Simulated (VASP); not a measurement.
**TePb4Se3: single point with r2SCAN**

Crystal: TePb4Se3.

```
CELL_PARAMETERS angstrom
-3.16071 3.16071 6.30372
3.16071 -3.16071 6.30372
3.16071 3.16071 -6.30372
ATOMIC_POSITIONS crystal
Te 0.50000 0.50000 0.00000
Pb 0.00000 0.50000 0.50000
Pb 0.75836 0.75836 0.00000
Pb 0.50000 0.00000 0.50000
Pb 0.24164 0.24164 0.00000
Se 0.75000 0.25000 0.50000
Se 0.25000 0.75000 0.50000
Se 0.00000 0.00000 0.00000
```

```json
{
  "Program": "VASP 6.6.1",
  "Task": "single point",
  "Functional": "r2SCAN",
  "Potentials or basis": "VASP PAW PBE potentials, release 64 (Te, Pb_d, Se)",
  "Cutoff": "520 eV",
  "k mesh": "8 × 8 × 8",
  "Occupations": "gaussian, width 0.01 eV",
  "Spin": "no spin polarisation"
}
```

- Pressure: -0.9 GPa
- Largest force: 0.013 eV/Å
- Band gap on the k mesh: 0.56 eV

Forces on the atoms (eV/Å):
```
Te   0.000  0.000  0.000
Pb   0.000  0.000  0.000
Pb   0.000  0.000  0.013
Pb   0.000  0.000  0.000
Pb   0.000  0.000 -0.013
Se   0.000  0.000  0.000
Se   0.000  0.000  0.000
Se   0.000  0.000  0.000
```

Levels at points of the mesh, in eV from the valence-band top:
```tsv
k point	band 36	band 37	band 38	band 39	band 40	band 41	band 42	band 43	band 44	band 45
(0.00, 0.00, 0.00)	-1.78	-1.70	-1.70	-0.82	-0.56	2.04	2.11	4.02	4.60	4.60
(0.50, 0.00, 0.00)	-1.66	-1.30	-1.12	-0.90	-0.59	1.84	1.89	2.19	2.24	3.22
(0.50, 0.50, 0.00)	-1.27	-0.82	-0.56	-0.13	0.00	0.56	0.77	1.63	1.68	1.69
(0.50, 0.50, 0.50)	-2.46	-2.36	-2.36	-1.54	-1.46	2.54	2.65	3.98	3.98	4.71
```

Run time: 41 min on 4 MPI ranks on Oxide Virtual Turin-like Processor, on a shared host, peak memory 0.97 GiB a rank.

Caveat: the PAW data sets were made with another functional, which shifts forces and pressure a little; spin-orbit coupling is left out, which moves the levels of the heavy elements. A k mesh can miss the band edges.
